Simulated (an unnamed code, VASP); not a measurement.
# GaN in VASP and in the unnamed code

```
Ga N
1.0
     3.08765    0.00000    0.00000
    -1.54383    2.67399    0.00000
     0.00000    0.00000    5.25840
Ga N
2 2
Direct
  0.33333 0.66667 0.00304
  0.66667 0.33333 0.50304
  0.33333 0.66667 0.37196
  0.66667 0.33333 0.87196
```

Change from the starting cell: epitaxial_xy strain -3.0%.

Alike in both runs: task single point; functional r2SCAN; k mesh 12 × 12 × 6; non-collinear spin, spin-orbit coupling.

|  | VASP | unnamed code |
| --- | --- | --- |
| version | VASP 6.6.1 | unnamed code |
| potentials or method | VASP PAW PBE potentials, release 64 (Ga_d, N) | plane waves, PAW |
| plane-wave cutoff (eV) | 520 | 500 |
| occupations | gaussian, width 0.01 eV | fixed |
| valence electrons in the cell | 36 | 36 |

VASP gave:

| Item | Value |
| --- | --- |
| pressure (GPa) | 11.2 |
| traceless stress, the component that is largest in VASP (GPa) | -10.10 |
| rms of the force components (eV/Å) | 0.010 |

**Question.** Estimate the unnamed code's values.

**Answer.** Pressure (GPa): 10.0; traceless stress, the component that is largest in VASP (GPa): -10.04; rms of the force components (eV/Å): 0.000.

VASP's potentials were made for PBE, not for r2SCAN. Atom by atom the forces differ by 0.010 eV/Å (rms over components).

Run times:

|  | VASP | unnamed code |
| --- | --- | --- |
| wall time | not given | 27 s |
| run on | 1 core | 2 threads |
| processor | virtual AMD Turin | AMD EPYC 7R13 (Zen 3) |
| GPUs | none | 1 NVIDIA H100 GPU |
| launch command | `mpirun -np 1 vasp_ncl > vasp.out` | not recorded |

Each time is that of a single run on a shared host, so it is rough. A run may also have computed things that aren't shown. The unnamed code was a development build. These times show the scale of the cost.
